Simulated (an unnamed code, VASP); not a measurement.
Zr in VASP and in the unnamed code

Contents of INCAR:

```
SYSTEM = Zr
PREC = Accurate
ENCUT = 520
EDIFF = 1E-6
ISMEAR = 0
SIGMA = 0.15
LREAL = .FALSE.
LASPH = .TRUE.
NELM = 60
ALGO = Normal
ISIF = 2
LWAVE = .FALSE.
LCHARG = .FALSE.
GGA = PE
NBANDS = 12
```

The input KPOINTS:

```
regular mesh
0
G
  20 20 20
  0 0 0
```

The input POSCAR:

```
Zr
1.0
   -0.9470406558      1.8940813117      1.8940813117
    1.8940813117     -0.9470406558      1.8940813117
    1.8940813117      1.8940813117     -0.9470406558
Zr
1
Direct
    0.0000000000      0.0000000000      0.0000000000
```

Input for the unnamed code:

```yaml
crystal:
  lattice:
    - [-0.9470406558, 1.8940813117, 1.8940813117]
    - [1.8940813117, -0.9470406558, 1.8940813117]
    - [1.8940813117, 1.8940813117, -0.9470406558]
  atoms:
    - { symbol: Zr, position: [0.0, 0.0, 0.0] }
basis:
  ecutwfc: 420
kpoints:
  mp_grid: { grid: [20, 20, 20] }
hamiltonian:
  xc: pbe
scf:
  occupations: { method: gaussian, width: 0.15 }
output:
  forces: true
  stress: true
  eigenvalues: true
```

Alike in both runs: task single point; functional PBE; k mesh 20 × 20 × 20; occupations gaussian, width 0.15 eV; no spin polarisation.

|  | VASP | unnamed code |
| --- | --- | --- |
| version | VASP 6.6.1 | unnamed code |
| potentials or method | VASP PAW PBE potentials, release 64 (Zr_sv) | scalar-relativistic, plane waves, PAW |
| plane-wave cutoff (eV) | 520 | 420 |
| valence electrons in the cell | 12 | 12 |

The unnamed code gave:

```
gap on the k mesh at the Fermi level (eV) : none
pressure (GPa)                            : 5.8
```

Question: Which values does VASP return?

Answer: gap on the k mesh at the Fermi level (eV): none; pressure (GPa): 5.9.

A gap of «none» marks a metal or a gap that the smearing closes. The functional is the same, so the differences come from potentials, cutoffs and numerics.
